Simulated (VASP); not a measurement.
Input of a VASP 6.6.1 run:

The input INCAR:

```
ALGO = Normal ; EDIFF = 1E-6
ENCUT = 520 ; GGA = CA
ISIF = 2 ; ISMEAR = 0
LASPH = True ; LCHARG = True
LELF = True ; LREAL = False
LVHAR = True ; LWAVE = False
NBANDS = 16 ; NELM = 60
PREC = Accurate ; SIGMA = 0.05
```

File KPOINTS:

```
k-points
0
Gamma
  10 10 10
```

The input POSCAR:

```
ZnS
1.0
    0.0000000000      2.7046500000      2.7046500000
    2.7046500000      0.0000000000      2.7046500000
    2.7046500000      2.7046500000      0.0000000000
Zn S
1 1
Direct
    0.0000000000      0.0000000000      0.0000000000
    0.7434639715      0.7500000000      0.7500000000
```

Potentials or basis: VASP PAW LDA potentials, release 64 (Zn, S).

Command:

```console
$ cat potpaw_LDA.64/Zn/POTCAR potpaw_LDA.64/S/POTCAR > POTCAR
$ mpirun -np 1 vasp_std > vasp.out
```

(1) What does it give for the largest force?

(2) Predict the pressure.

(3) What does it give for the band gap on the k mesh?

## Answers

(1) 0.135 eV/Å.

(2) -4.5 GPa.

(3) 1.85 eV.

Caveat: the cell differs from its parent crystal (all S atoms moved +0.025 Å, as atom 2 towards its neighbour atom 2 (S) at 3.825 Å); the cell stands under tension.

The LDA single point behind this (2 atoms in its input) took 54 s of wall time on one MPI rank of Intel Xeon 6975P-C (Granite Rapids). The host was shared with other jobs, which can slow a run.
